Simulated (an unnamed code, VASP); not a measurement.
One calculation of Si2W3, two programs

Contents of INCAR:

```
  ALGO = Fast
  EDIFF = 1E-6
  ENCUT = 520
  GGA = PS
  ISIF = 2
  ISMEAR = 0
  LASPH = True
  LCHARG = False
  LREAL = False
  LWAVE = False
  NBANDS = 61
  NELM = 60
  PREC = Accurate
  SIGMA = 0.15
```

KPOINTS

```
k-points
0
Gamma
  6 6 12
```

File POSCAR:

```
Si2W3
1.0
    6.5824376030      0.0000000000      0.0000000000
    0.0000000000      6.5824376030      0.0000000000
    0.0000000000      0.0000000000      3.2749106436
Si W
4 6
Direct
    0.1227047804      0.6454518416      0.0000000000
    0.8772952196      0.3545481584      0.0000000000
    0.6454518416      0.8772952196      0.0000000000
    0.3545481584      0.1227047804      0.0000000000
    0.5000000000      0.5000000000      0.0000000000
    0.0000000000      0.0000000000      0.0000000000
    0.6383730036      0.1813423000      0.5000000000
    0.3616269964      0.8186577000      0.5000000000
    0.1813423000      0.3616269964      0.5000000000
    0.8186577000      0.6383730036      0.5000000000
```

Input for the unnamed code:

```yaml
crystal:
  lattice:
    - [6.582437603, 0.0, 0.0]
    - [0.0, 6.582437603, 0.0]
    - [0.0, 0.0, 3.2749106436]
  atoms:
    - { symbol: Si, position: [0.1227047804, 0.6454518416, 0.0] }
    - { symbol: Si, position: [0.8772952196, 0.3545481584, 0.0] }
    - { symbol: Si, position: [0.6454518416, 0.8772952196, 0.0] }
    - { symbol: Si, position: [0.3545481584, 0.1227047804, 0.0] }
    - { symbol: W, position: [0.5, 0.5, 0.0] }
    - { symbol: W, position: [0.0, 0.0, 0.0] }
    - { symbol: W, position: [0.6383730036, 0.1813423, 0.5] }
    - { symbol: W, position: [0.3616269964, 0.8186577, 0.5] }
    - { symbol: W, position: [0.1813423, 0.3616269964, 0.5] }
    - { symbol: W, position: [0.8186577, 0.6383730036, 0.5] }
basis:
  ecutwfc: 420
kpoints:
  mp_grid: { grid: [6, 6, 12] }
hamiltonian:
  xc: pbesol
scf:
  occupations: { method: gaussian, width: 0.15 }
output:
  forces: true
  stress: true
  eigenvalues: true
  write_density: true
  write_potential: true
  elf: true
  volumetric_format: npy
```

Change from the starting cell: mode 4 (35.5 1/cm) frozen in, largest displacement -0.200 Å.

Alike in both runs: task single point; functional PBEsol; k mesh 6 × 6 × 12; occupations gaussian, width 0.15 eV; no spin polarisation.

```csv
,VASP,unnamed code
version,VASP 6.6.1,unnamed code
potentials or method,"VASP PAW PBE potentials, release 64 (Si, W_sv)","scalar-relativistic, plane waves, PAW"
plane-wave cutoff (eV),520,420
valence electrons in the cell,100,100
```

```tsv
	VASP	unnamed code	unnamed code less VASP
gap on the k mesh at the Fermi level (eV)	none	none	-
pressure (GPa)	2.8	2.3	-0.47
traceless stress, the component that is largest in VASP (GPa)	-3.94	-3.95	-0.012
rms of the force components (eV/Å)	0.182	0.180	-0.0022
```

VASP's potentials were made for PBE, not for PBEsol. Atom by atom the forces differ by 0.003 eV/Å (rms over components). A gap of «none» marks a metal or a gap that the smearing closes.

Spin-orbit coupling is off throughout.

How long it took:

|  | unnamed code | VASP |
| --- | --- | --- |
| wall time | 52 s | not given |
| run on | 2 threads | 1 core |
| processor | AMD EPYC (Zen 3) | Intel Xeon 8259CL |
| launch command | `dft run input.yaml --threads 2 --pin off --max-ram 5120MiB --backend cpu --events-out ev --progress --plain --runs-dir out` | `mpirun -np 1 vasp_std > vasp.out` |

Each time is that of a single run on a shared host, so it is rough. A time includes anything else that the run computed. The unnamed code was a development build. These times show the scale of the cost.
